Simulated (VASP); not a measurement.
## SiGeO4: single point with PBE

The system is SiGeO4.

```
CELL_PARAMETERS angstrom
0.00000 3.70352 3.70352
3.70352 0.00000 3.70352
3.70352 3.70352 0.00000
ATOMIC_POSITIONS crystal
Si 0.75000 0.75000 0.75000
Ge 0.50000 0.50000 0.50000
O 0.11264 0.62912 0.62912
O 0.62912 0.11264 0.62912
O 0.62912 0.62912 0.11264
O 0.62912 0.62912 0.62912
```

```yaml
Program: VASP 6.6.1
Task: single point
Functional: PBE
Potentials_or_basis: VASP PAW PBE potentials, release 64 (Si, Ge_d, O_h)
Cutoff: 1340 eV
k_mesh: 6 × 6 × 6
Occupations: gaussian, width 0.02 eV
Spin: no spin polarisation
Dipole_correction: no
Further_INCAR_settings: ALGO = Normal; EDIFF = 1e-06; NBANDS = 30
```

```yaml
Pressure: 20.3 GPa
Largest_force: 0.172 eV/Å
Band_gap_on_the_k_mesh: 5.20 eV (least direct gap 5.21 eV)
```

Forces on the atoms (eV/Å):
```
Si   0.000  0.000  0.000
Ge   0.000  0.000  0.000
O   -0.099  0.099  0.099
O    0.099 -0.099  0.099
O    0.099  0.099 -0.099
O   -0.099 -0.099 -0.099
```

Levels at points of the mesh, in eV from the valence-band top:
```
           k point  band 18  band 19  band 20  band 21  band 22  band 23  band 24  band 25
(0.00, 0.00, 0.00)    -1.66    -0.01    -0.01    -0.01     5.20     7.96     9.21     9.21
(0.50, 0.00, 0.00)    -1.91    -0.73    -0.73     0.00     7.17     8.00     8.78    10.69
(0.50, 0.50, 0.00)    -1.61    -0.90    -0.49    -0.49     8.09     8.18     9.31    11.09
```

Wall time 2.6 min on 1 thread of Intel(R) Xeon(R) 6975P-C (Granite Rapids), with other jobs on the host, peak memory 0.69 GiB.

Caveat: the cell stands under pressure. A k mesh can miss the band edges.
